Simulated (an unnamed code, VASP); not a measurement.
One calculation of Zr3O, two programs

POSCAR

```
Zr3O
1.0
    5.6172000000      0.0000000000      0.0000000000
   -2.8086000000      4.8646379000      0.0000000000
    0.0000000000      0.0000000000      5.1850000000
Zr O
6 2
Direct
    0.3333000000      0.0000000000      0.0000000000
    0.3333000000      0.3333000000      0.5000000000
    0.0000000000      0.3333000000      0.0000000000
    0.6667000000      0.0000000000      0.5000000000
    0.6667000000      0.6667000000      0.0000000000
    0.0000000000      0.6667000000      0.5000000000
    0.3333333300      0.6666666700      0.2500000000
    0.6666666700      0.3333333300      0.7500000000
```

The input INCAR.step1:

```
PREC = Accurate
ENCUT = 600
ISMEAR = -1
SIGMA = 0.1
LREAL = False
LASPH = True
NELM = 100
GGA = PE
ALGO = Normal
EDIFF = 1E-4
LWAVE = True
LCHARG = False
KPAR = 4
```

INCAR.step2

```
PREC = Accurate
ENCUT = 600
EDIFF = 1E-7
ISMEAR = -1
SIGMA = 0.1
LREAL = False
LASPH = True
NELM = 100
ALGO = Normal
ISIF = 3
LWAVE = False
LCHARG = False
METAGGA = R2SCAN
LMIXTAU = True
IBRION = 2
NSW = 80
EDIFFG = -0.01
ISTART = 1
KPAR = 4
```

File KPOINTS:

```
regular mesh
0
Gamma
  7 7 6
```

Input for the unnamed code:

```yaml
crystal:
  lattice:
    - [5.6172, 0.0, 0.0]
    - [-2.8086, 4.8646379, 0.0]
    - [0.0, 0.0, 5.185]
  atoms:
    - { symbol: Zr, position: [0.3333, 0.0, 0.0] }
    - { symbol: Zr, position: [0.3333, 0.3333, 0.5] }
    - { symbol: Zr, position: [0.0, 0.3333, 0.0] }
    - { symbol: Zr, position: [0.6667, 0.0, 0.5] }
    - { symbol: Zr, position: [0.6667, 0.6667, 0.0] }
    - { symbol: Zr, position: [0.0, 0.6667, 0.5] }
    - { symbol: O, position: [0.33333333, 0.66666667, 0.25] }
    - { symbol: O, position: [0.66666667, 0.33333333, 0.75] }
  symmetry: { tolerance: 0.0003 }
hamiltonian:
  xc: r2scan
  pseudopotentials: { kind: paw, paw: { folder: soft_1 } }
basis:
  ecutwfc: 500
magnetization:
  spin_polarized: false
scf:
  occupations: { method: fermi_dirac, width: 0.1 }
kpoints:
  mp_grid: { grid: [7, 7, 6], shift: [0, 0, 0] }
output:
  forces: true
  stress: true
  eigenvalues: true
relax:
  max_steps: 60
  cell: {}
```

Alike in both runs: task relaxation of cell and atoms; functional r2SCAN; k mesh 7 × 7 × 6; occupations fermi-dirac, width 0.1 eV; no spin polarisation.

|  | VASP | unnamed code |
| --- | --- | --- |
| version | VASP 6.6.1 | unnamed code |
| potentials or method | VASP PAW PBE potentials, release 64 (Zr_sv, O) | PAW plane waves |
| plane-wave cutoff (eV) | 600 | 500 |
| valence electrons in the cell | 84 | 84 |

```csv
,VASP,unnamed code,unnamed code less VASP
"gap on the k mesh at the Fermi level, each at its own relaxed structure (eV)",none,none,-
relaxed volume (Å³/atom),17.98,17.98,+0.002
relaxed length of the cell vector where the two differ most in proportion (Å),5.202,5.200,-0.0019
```

VASP's potentials were made for PBE, not for r2SCAN. A gap of «none» marks a metal or a gap that the smearing closes.

Run times:

- unnamed code: 119 s of wall time on 2 threads of an Intel Xeon Platinum 8375C (Ice Lake), started by `dft run input.yaml --threads 2 --pin off --max-ram 5632MiB --backend cpu --events-out ev --progress --plain --runs-dir out`.

Each run was timed once on a shared host, so it is rough. The unnamed code's time covers its whole relaxation, of 7 steps. The unnamed code was a development build.
